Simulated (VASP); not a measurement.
# Si6I: single point with PBE

The system is Si6I.

```
I Si
1.0
     5.78775    0.00000    0.00000
     0.00000    5.78775    0.00000
     0.00000    0.00000    5.78775
I Si
1 6
Direct
  0.50000 0.50000 0.50000
  0.00000 0.00000 0.29761
  0.00000 0.00000 0.70239
  0.29761 0.00000 0.00000
  0.70239 0.00000 0.00000
  0.00000 0.29761 0.00000
  0.00000 0.70239 0.00000
```

- Program: VASP 6.6.1
- Task: single point
- Functional: PBE
- Potentials or basis: VASP PAW PBE potentials, release 64 (I, Si)
- Cutoff: 500 eV
- k mesh: 4 × 4 × 4
- Occupations: methfessel-paxton, width 0.0307 eV
- Spin: no spin polarisation
- Dipole correction: no
- Further INCAR settings: ALGO = Normal; EDIFF = 1e-06; NBANDS = 24

```json
{
  "Pressure": "0.0 GPa",
  "Band gap on the k mesh": "zero (an odd number of electrons rules out a gap without spin polarisation)"
}
```

Levels at points of the mesh, in eV from the Fermi level:
| k point | band 14 | band 15 | band 16 | band 17 | band 18 | band 19 |
| --- | --- | --- | --- | --- | --- | --- |
| (0.00, 0.00, 0.00) | -1.62 | -0.28 | -0.28 | -0.28 | 1.51 | 1.51 |
| (0.50, 0.00, 0.00) | -1.12 | -1.11 | -0.68 | 0.15 | 0.15 | 0.90 |
| (0.50, 0.50, 0.00) | -1.83 | -1.52 | -1.02 | 0.61 | 0.61 | 2.22 |
| (0.50, 0.50, 0.50) | -1.00 | -1.00 | -1.00 | -0.62 | 2.27 | 2.27 |

It took 72 s on 1 thread of Intel(R) Xeon(R) Processor (Emerald Rapids), on a shared host, peak memory 0.26 GiB.

Caveat: spin-orbit coupling is left out, which moves the levels of the heavy elements; an odd number of electrons without spin polarisation forces a metal; a magnetic or distorted state may lie lower.
